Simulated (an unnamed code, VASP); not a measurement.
Two plane-wave programs on Cd2HgTe3

```
CELL_PARAMETERS angstrom
4.69057 0.00000 0.00000
-2.34529 4.06216 0.00000
0.00000 0.00000 11.47352
ATOMIC_POSITIONS crystal
Cd 0.00000 0.00000 0.00054
Cd 0.66667 0.33333 0.33337
Hg 0.33333 0.66667 0.66673
Te 0.00000 0.00000 0.75065
Te 0.33333 0.66667 0.41565
Te 0.66667 0.33333 0.08306
```

Alike in both runs: task single point; functional PBE; k mesh 12 × 12 × 4; no spin polarisation.

|  | VASP | unnamed code |
| --- | --- | --- |
| version | VASP 6.6.1 | unnamed code |
| potentials or method | VASP PAW PBE potentials, release 64 (Cd, Hg, Te) | scalar-relativistic, plane waves, PAW |
| plane-wave cutoff (eV) | 500 | 420 |
| occupations | methfessel-paxton of order 1, width 0.15 eV | cold, width 0.05 eV |
| valence electrons in the cell | 54 | 108 |

VASP gave:

| Property | Result |
| --- | --- |
| gap on the k mesh at the Fermi level (eV) | none |
| pressure (GPa) | 0.1 |

Question: Estimate the unnamed code's values.

Answer: gap on the k mesh at the Fermi level (eV): none; pressure (GPa): 0.0.

A gap of «none» marks a metal or a gap that the smearing closes. VASP's potentials hold 54 valence electrons a cell and the unnamed code's 108, so a difference there can come from the potentials and not from the codes.

Spin-orbit coupling is off throughout.

Run times:

- unnamed code: 12 s of wall time on 4 threads of an Intel Xeon 6975P-C (Granite Rapids), started by `dft run input.yaml --threads 4 --pin off --max-ram 8192MiB --backend cpu --events-out ev --progress --plain --runs-dir out`.

Each run was timed once on a host shared with other jobs, which can slow it. A time includes anything else that the run computed. The unnamed code was a development build.
